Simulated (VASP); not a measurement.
# AlSi16C16 (a cell with a defect) in VASP: notebook, part 2 of 2

VASP 6.6.1.

## Step 3: Single point, PBE, collinear spin

INCAR

```
SYSTEM = AlSi16C16
PREC = Accurate ; ENCUT = 520
EDIFF = 1E-6 ; ISMEAR = -1
SIGMA = 0.01 ; LREAL = Auto
LASPH = .TRUE. ; NELM = 200
ALGO = Normal ; ISIF = 2
LWAVE = .FALSE. ; LCHARG = .FALSE.
ISPIN = 2 ; MAGMOM = 0 0.01 0.01 0.01 0 0.01 0.01 0 0 0.01 0.01 0 0 0.01 0.05 0 0 0 0.02 0.01 0.04 0 0 0 0 0.01 0 0 0 0 0.02 0 0.01
LORBIT = 11 ; NUPDOWN = 1.0
GGA = PE ; NBANDS = 92
GGA_COMPAT = .FALSE.
```

KPOINTS

```
regular mesh
0
G
  1 1 1
  0 0 0
```

POSCAR

```
AlSi16C16
1.0
    6.1879230300      0.0000000600      0.0000000000
   -3.0939615600      5.3588985100      0.0000000000
    0.0000000000      0.0000000000     10.1287833600
Si C Al
16 16 1
Direct
    0.3367025778      0.1636987486      0.9514114043
    0.1681491546      0.3320710378      0.4350300370
   -0.0254556936     -0.0261195464      0.6762666114
   -0.0038108742     -0.0068596186      0.1905283124
    0.3349810013      0.6709225736      0.9534406707
    0.1702868852      0.8384965644      0.4357109678
   -0.0109007652      0.5111727710      0.6792872111
   -0.0028137021      0.5030285599      0.1908408869
    0.8291875556      0.1651936398      0.9535329819
    0.6616619521      0.3298496803      0.4357239999
    0.5028064167     -0.0027552360      0.6833104978
    0.5005745127     -0.0004051262      0.1984101080
    0.8340059847      0.6662742247      0.9525553719
    0.6655130290      0.8346698397      0.4398937011
    0.5262296865      0.5252963763      0.6764226024
    0.5070923277      0.5040593630      0.1905422331
    0.3312844549      0.1693416993      0.7496617047
    0.1670207536      0.3332315375      0.2476832519
    0.0002662894     -0.0002815877      0.4953732173
   -0.0006990924     -0.0017669676      0.0023975239
    0.3301220458      0.6651113048      0.7498617287
    0.1690219250      0.8342229250      0.2508476990
   -0.0014688435      0.5016833208      0.4971316713
   -0.0007672086      0.5009479084      0.0035032835
    0.8348874039      0.1699949996      0.7497536210
    0.6659636220      0.3311678616      0.2508592503
    0.4992357261      0.0008546477      0.4980415535
    0.5006693349     -0.0005299653      0.0075620138
    0.8357766591      0.6645391666      0.7519649428
    0.6657295841      0.8345130910      0.2526248128
    0.5005115932      0.4999422857      0.4954621717
    0.5020569861      0.5010020184      0.0024658440
    0.1672334215      0.3325644228      0.8132485124
```

Potentials or basis: VASP PAW PBE potentials, release 64 (Si, C, Al).

On the command line:

```sh
cat potpaw_PBE.64/Si/POTCAR potpaw_PBE.64/C/POTCAR potpaw_PBE.64/Al/POTCAR > POTCAR
mpirun -np 1 vasp_gam > vasp.out
```

OUTCAR:

```text
SYSTEM = AlSi16C16
   PREC = Accurate
   ENCUT = 520
   EDIFF = 1E-6
   ISMEAR = -1
   LREAL = Auto
   LASPH = .TRUE.
   NELM = 200
   ISIF = 2
   ISPIN = 2
   LORBIT = 11
   NUPDOWN = 1.0
   GGA = PE

 ion  position               nearest neighbor table
   1  0.337  0.164  0.951-  28 1.85  32 1.88  20 1.88  17 2.04  33 2.29  16 3.03   4 3.03   9 3.04
                             5 3.04  12 3.06  13 3.09  13 3.09   5 3.14   9 3.15
   2  0.168  0.332  0.435-  19 1.88  31 1.88  18 1.90  23 1.92  10 3.06   6 3.06  16 3.07   4 3.07
                             8 3.08  14 3.09  14 3.09   3 3.11  15 3.11   6 3.13  10 3.13   7 3.13
   3  0.975  0.974  0.676-  29 1.83  19 1.84  25 1.96  17 2.05  33 2.37  15 2.77   7 2.91  14 2.91
                            11 2.99   6 3.02   2 3.11
   4  0.996  0.993  0.191-  30 1.88  22 1.88  20 1.91  18 1.91  13 2.98   9 3.01  16 3.03   1 3.03
                             8 3.04   6 3.05   2 3.07  14 3.09  12 3.09  12 3.10
   5  0.335  0.671  0.953-  28 1.84  24 1.87  32 1.87  21 2.06  33 2.30   8 3.01  16 3.01  12 3.04
                             1 3.04   9 3.06  13 3.09  13 3.10   9 3.13   1 3.14
   6  0.170  0.838  0.436-  27 1.87  22 1.87  19 1.88  23 1.91  12 2.99   3 3.02   7 3.03  10 3.04
[... 504 lines left out ...]
    total drift:                                0.002778     -0.005580      0.046143

  FREE ENERGIE OF THE ION-ELECTRON SYSTEM (eV)
  ---------------------------------------------------
  free  energy   TOTEN  =      -218.3678998555 eV

  energy  without entropy=     -218.3678998555  energy(sigma->0) =     -218.36789986

 total charge

# of ion       s       p       d       tot
------------------------------------------
    1        0.665   0.987   0.000   1.653
    2        0.665   0.982   0.000   1.648
    3        0.672   0.986   0.000   1.658
    4        0.658   0.972   0.000   1.630
    5        0.665   0.985   0.000   1.650
    6        0.665   0.991   0.000   1.656
[... 25 lines left out ...]
   32        0.793   1.781   0.000   2.575
   33        0.455   0.554   0.000   1.009
--------------------------------------------------
tot         23.904  44.788   0.000  68.692

 magnetization (x)

# of ion       s       p       d       tot
------------------------------------------
    1       -0.000   0.002   0.000   0.002
    2        0.000   0.009   0.000   0.009
    3        0.001   0.024   0.000   0.025
    4        0.002  -0.000   0.000   0.002
    5       -0.000   0.000   0.000  -0.000
    6        0.000   0.009   0.000   0.009
[... 25 lines left out ...]
   32        0.001  -0.000   0.000   0.000
   33        0.001   0.005   0.000   0.005
--------------------------------------------------
tot          0.116   0.120   0.000   0.236
```

It took 5.8 min on 1 thread of Intel Xeon 8259CL, shared host; peak memory 0.52 GiB.

Results:

```yaml
Free_energy: -218.3679 eV
Pressure: 11.8 GPa
Largest_force: 0.023 eV/Å
Net_moment: 1.00 μB per cell
Site_moments: Si +0.00, +0.01, +0.03, -0.00, +0.02 (each value once); C +0.05, -0.00, +0.00, +0.02, +0.01, -0.01 (each value once); Al +0.01 μB
Valence_electrons_inside_the_program's_atomic_spheres: Si 1.65, 1.66, 1.63, 1.69, 1.64, 1.60 (each value once); C 2.51, 2.56, 2.60, 2.58, 2.55, 2.57, 2.63, 2.61 (each value once); Al 1.01
```

Forces in eV/Å, atoms in the order of the input:
```
Si   0.001 -0.001  0.001
Si   0.001  0.004  0.007
Si   0.005  0.012  0.011
Si   0.000  0.004 -0.001
Si  -0.004 -0.005  0.001
Si   0.002 -0.002  0.005
Si   0.007 -0.005  0.010
Si   0.003 -0.003  0.001
Si   0.000  0.004 -0.004
Si   0.000  0.003  0.008
Si   0.001  0.004  0.008
Si  -0.003  0.003  0.007
Si   0.002 -0.003 -0.011
Si  -0.001 -0.003  0.004
Si  -0.007 -0.001  0.002
Si  -0.002 -0.002  0.000
C    0.015 -0.018  0.000
C   -0.004  0.000  0.005
C    0.000 -0.002  0.012
C    0.000  0.005 -0.012
C   -0.005  0.016 -0.007
C   -0.007 -0.003 -0.010
C    0.002 -0.004 -0.001
C    0.000  0.000 -0.013
C   -0.015 -0.007  0.002
C   -0.001  0.008 -0.010
C    0.007 -0.003 -0.005
C    0.004 -0.003  0.009
C   -0.007  0.002  0.002
C    0.002  0.001 -0.014
C    0.002 -0.001  0.010
C   -0.005 -0.004 -0.015
Al   0.007  0.004 -0.003
```

Stress tensor (GPa, compression positive):
```
16.48  0.16  0.03
 0.16 16.65 -0.01
 0.03 -0.01  2.23
```

Caveat: the k points lie up to 1.17 Å⁻¹ apart, too coarse for converged energies, forces and pressures; the total moment is fixed, so each spin has its own Fermi level and the state may be an excited one.
